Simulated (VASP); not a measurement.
A run of VASP 6.6.1:

Contents of INCAR:

```
SYSTEM = Sm
PREC = Accurate
ENCUT = 520
EDIFF = 1E-7
ISMEAR = 0
SIGMA = 0.05
LREAL = .False.
LASPH = .True.
NELM = 150
ALGO = Normal
ISIF = 2
LWAVE = .False.
LCHARG = .True.
ISPIN = 2
MAGMOM = 6.8 6.8
LORBIT = 11
LMAXMIX = 6
GGA = PE
LELF = .True.
LVHAR = .True.
NBANDS = 27
```

KPOINTS

```
regular mesh
0
Gamma
  12 12 8
  0 0 0
```

File POSCAR:

```
Sm
1.0
    3.8371005467      0.0000000000      0.0000000000
   -1.9185502733      3.3230265503      0.0000000000
    0.0000000000      0.0000000000      6.1525681496
Sm
2
Direct
    0.3333333333      0.6666666667      0.7500000000
    0.6666666667      0.3333333333      0.2500000000
```

Potentials or basis: VASP PAW PBE potentials, release 64 (Sm).

The run is started by

```sh
$ cat potpaw_PBE.64/Sm/POTCAR > POTCAR
$ mpirun -np 1 vasp_std > vasp.out
```

Hardware: 1 thread of Intel(R) Xeon(R) Platinum 8259CL CPU @ 2.50GHz (Skylake/Cascade Lake) (shared host).

Question: How long does it take, and how much memory?

Answer: Wall time 20 min on 1 thread of Intel(R) Xeon(R) Platinum 8259CL CPU @ 2.50GHz (Skylake/Cascade Lake) (shared host), peak memory 0.45 GiB. Counts: scf iterations 31, k points 95.
